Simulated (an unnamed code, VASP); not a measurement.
# Sn3Bi2O3 in VASP and in the unnamed code

Contents of INCAR:

```
ALGO = Normal
EDIFF = 1E-7
EDIFFG = -0.08
ENCUT = 600
GGA = PE
IBRION = 2
ISIF = 3
ISMEAR = 0
LASPH = T
LCHARG = F
LREAL = F
LWAVE = F
NELM = 100
NSW = 36
PREC = Accurate
SIGMA = 0.15
```

File KPOINTS:

```
k-points
0
Gamma
  3 3 2
```

Contents of POSCAR:

```
Sn3Bi2O3
1.0
    4.7867301500      0.0000000000      0.0000000000
   -2.3933650700      4.1454299100      0.0000000000
    0.0000000000      0.0000000000      8.3865997600
Sn Bi O
3 2 3
Direct
    0.5000000000      0.0000000000      0.0000000000
    0.0000000000      0.5000000000      0.0000000000
    0.5000000000      0.5000000000      0.0000000000
    0.3333333300      0.6666666700      0.2212369600
    0.6666666700      0.3333333300      0.7787630400
    0.5000000000      0.0000000000      0.5000000000
    0.0000000000      0.5000000000      0.5000000000
    0.5000000000      0.5000000000      0.5000000000
```

Input for the unnamed code:

```yaml
crystal:
  lattice:
    - [4.78673015, 0.0, 0.0]
    - [-2.39336507, 4.14542991, 0.0]
    - [0.0, 0.0, 8.38659976]
  atoms:
    - { symbol: Sn, position: [0.5, 0.0, 0.0] }
    - { symbol: Sn, position: [0.0, 0.5, 0.0] }
    - { symbol: Sn, position: [0.5, 0.5, 0.0] }
    - { symbol: Bi, position: [0.33333333, 0.66666667, 0.22123696] }
    - { symbol: Bi, position: [0.66666667, 0.33333333, 0.77876304] }
    - { symbol: O, position: [0.5, 0.0, 0.5] }
    - { symbol: O, position: [0.0, 0.5, 0.5] }
    - { symbol: O, position: [0.5, 0.5, 0.5] }
basis:
  ecutwfc: 420
kpoints:
  mp_grid: { grid: [3, 3, 2] }
hamiltonian:
  xc: pbe
scf:
  occupations: { method: gaussian, width: 0.15 }
  lower_state_search: "off"
output:
  forces: true
  stress: true
  eigenvalues: true
relax:
  adjacent_minimum: "off"
  f_tol: 0.08
  max_steps: 16
  cell: { stress_tol: 0.8 }
```

Alike in both runs: task relaxation of cell and atoms; functional PBE; k mesh 3 × 3 × 2; occupations gaussian, width 0.15 eV; no spin polarisation.

|  | VASP | unnamed code |
| --- | --- | --- |
| version | VASP 6.6.1 | unnamed code |
| potentials or method | VASP PAW PBE potentials, release 64 (Sn_d, Bi_d, O) | scalar-relativistic, plane waves, PAW |
| plane-wave cutoff (eV) | 600 | 420 |
| valence electrons in the cell | 90 | 90 |

|  | VASP | unnamed code | unnamed code less VASP |
| --- | --- | --- | --- |
| gap on the k mesh at the Fermi level, each at its own relaxed structure (eV) | none | none | - |
| relaxed volume (Å³/atom) | 38.87 | 40.16 | +1.284 |
| relaxed length of the cell vector where the two differ most in proportion (Å) | 5.989 | 6.088 | +0.0988 |

A gap of «none» marks a metal or a gap that the smearing closes.

The k mesh is coarse, so the values compare programs but aren't converged. Spin-orbit coupling is off throughout. Noted on VASP's run: the volume moved by over 15 %.

Run times:

|  | VASP | unnamed code |
| --- | --- | --- |
| wall time | not given | 83 s |
| run on | 1 core | 1 thread |
| processor | AMD EPYC 7R43 (Zen 3) | Arm Neoverse V2 |
| launch command | `mpirun -np 1 vasp_std > vasp.out` | `dft run input.yaml --threads 1 --pin off --max-ram 2560MiB --backend cpu --events-out ev --progress --plain --runs-dir out` |

Each time is that of a single run on a shared host, so it is rough. The unnamed code's time covers its whole relaxation, of 17 steps. The unnamed code was a development build. These times show the scale of the cost.
